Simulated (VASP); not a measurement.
Input of a VASP 6.6.1 run:

INCAR

```
SYSTEM = Ir
  ALGO = Normal
  EDIFF = 1E-6
  ENCUT = 520
  GGA = PS
  ISIF = 2
  ISMEAR = -1
  LASPH = .TRUE.
  LCHARG = .TRUE.
  LELF = .TRUE.
  LREAL = .FALSE.
  LVHAR = .TRUE.
  LWAVE = .FALSE.
  NBANDS = 10
  NELM = 80
  PREC = Accurate
  SIGMA = 0.05
```

Contents of KPOINTS:

```
k-points
0
G
  12 12 12
  0 0 0
```

POSCAR

```
Ir
1.0
    0.0000000000      1.9064297620      1.9064297620
    1.9064297620      0.0000000000      1.9064297620
    1.9064297620      1.9064297620      0.0000000000
Ir
1
Direct
    0.0000000000      0.0000000000      0.0000000000
```

Potentials or basis: VASP PAW PBE potentials, release 64 (Ir).

Launch:

```bash
$ cat potpaw_PBE.64/Ir/POTCAR > POTCAR
$ mpirun -np 1 vasp_std > vasp.out
```

(1) Predict the band gap on the k mesh.

(2) What does it give for the pressure?

Results:

(1) zero (an odd number of electrons rules out a gap without spin polarisation).

(2) 6.2 GPa.

Caveat: the cell stands under pressure; the PAW data sets were made with another functional, which shifts forces and pressure a little; spin-orbit coupling is left out, which moves the levels of the heavy elements.

Time and hardware: the PBEsol single point behind this took 5.8 s (wall time) on one MPI rank of Intel Xeon 6975P-C (Granite Rapids). The host was shared with other jobs, which can slow a run.
